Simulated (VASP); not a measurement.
The system is SmF.

```xyz
2
Lattice="3.1072 0.0000 0.0000 -1.5536 2.6909 0.0000 0.0000 0.0000 4.7078" Properties=species:S:1:pos:R:3 pbc="T T T"
Sm    0.0000    0.0000    4.0762
F     0.0000    0.0000    1.6801
```

The cell was generated, and may not be a known phase.

- Program: VASP 6.6.1
- Task: relaxation of cell and atoms
- Functional: PBE
- Potentials or basis: VASP PAW PBE potentials, release 64 (Sm_3, F), 4f in core
- Cutoff: 600 eV
- k mesh: 6 × 6 × 4
- Occupations: gaussian, width 0.1 eV
- Spin: no spin polarisation

At the start: pressure 8.3 GPa; volume 19.68 Å³/atom.

Task: How do energy, volume and symmetry change on relaxing?

Result: Over 9 steps the energy falls by 550.6 meV/atom and the volume is 26.42 Å³/atom (+34.2 %); space group P6/mmm (No. 191, to 0.1 Å) before and after.

Step by step:
```
step  energy change (eV)  largest force (eV/Å)  pressure (GPa)  volume (Å³)
   1              0.0000                0.1497            8.34        39.36
   2             -0.8022                0.5139           13.46        44.80
   3             -0.8307                0.4779           12.42        44.25
   4             -0.9972                0.1331           -5.03        59.43
   5             -1.1004                0.0420            0.15        52.99
   6             -1.1003                0.0369            0.33        52.81
   7             -1.1007                0.0094            0.08        52.49
   8             -1.1012                0.0100            0.19        52.63
   9             -1.1013                0.0082           -0.03        52.84
```

Final structure:
```xyz
2
Lattice="3.6861 0.0000 0.0000 -1.8431 3.1923 0.0000 0.0000 0.0000 4.4904" Properties=species:S:1:pos:R:3 pbc="T T T"
Sm    0.0000    0.0000    3.8673
F     0.0000    0.0000    1.6231
```

Caveat: the k points lie up to 0.35 Å⁻¹ apart in the final cell, too coarse for converged energies and pressures of a metal; the volume moved by over 15 % at a fixed basis, so the end points are rough; the run has no spin polarisation.

The PBE cell relaxation behind this (2 atoms in its input) needed 86 s of wall time on one MPI rank of Intel Xeon Platinum 8259CL (Skylake/Cascade Lake). Command: `mpirun -np 1 vasp_std > vasp.out`. The host was shared, so the time is rough.
